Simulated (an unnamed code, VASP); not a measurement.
**Ge: VASP beside the unnamed code**

```
Ge
1.0
     0.00000    2.82891    2.82891
     2.82891    0.00000    2.82891
     2.82891    2.82891    0.00000
Ge
2
Direct
  0.75000 0.75000 0.75000
  0.50000 0.50000 0.50000
```

Alike in both runs: task single point; functional PBE0; k mesh 5 × 5 × 5; occupations fermi-dirac, width 0.05 eV; no spin polarisation.

|  | VASP | unnamed code |
| --- | --- | --- |
| version | VASP 6.6.1 | unnamed code |
| potentials or method | VASP PAW PBE potentials, release 64 (Ge_d) | unnamed-code PAW |
| plane-wave cutoff (eV) | 520 | 420 |
| valence electrons in the cell | 28 | 28 |

|  | VASP | unnamed code | unnamed code less VASP |
| --- | --- | --- | --- |
| gap on the k mesh at the Fermi level (eV) | 1.56 | 1.50 | -0.063 |
| least direct gap on the mesh (eV) | 1.56 | 1.50 | -0.063 |
| pressure (GPa) | 0.7 | 0.8 | +0.11 |

Noted on the unnamed code's run: odd divisions of the mesh miss points on the zone boundary, where band edges often lie, so the gap on the mesh can be too wide.

Cost of the runs:

- unnamed code: 13 s of wall time on 2 threads of an Arm Neoverse V1, started by `dft run input.yaml --threads 2 --pin off --max-ram 5632MiB --backend cpu --events-out ev --progress --plain --runs-dir out`.

Each time is that of a single run on a shared host, so it is rough. A time includes anything else that the run computed. The unnamed code was a development build. These times show the scale of the cost.
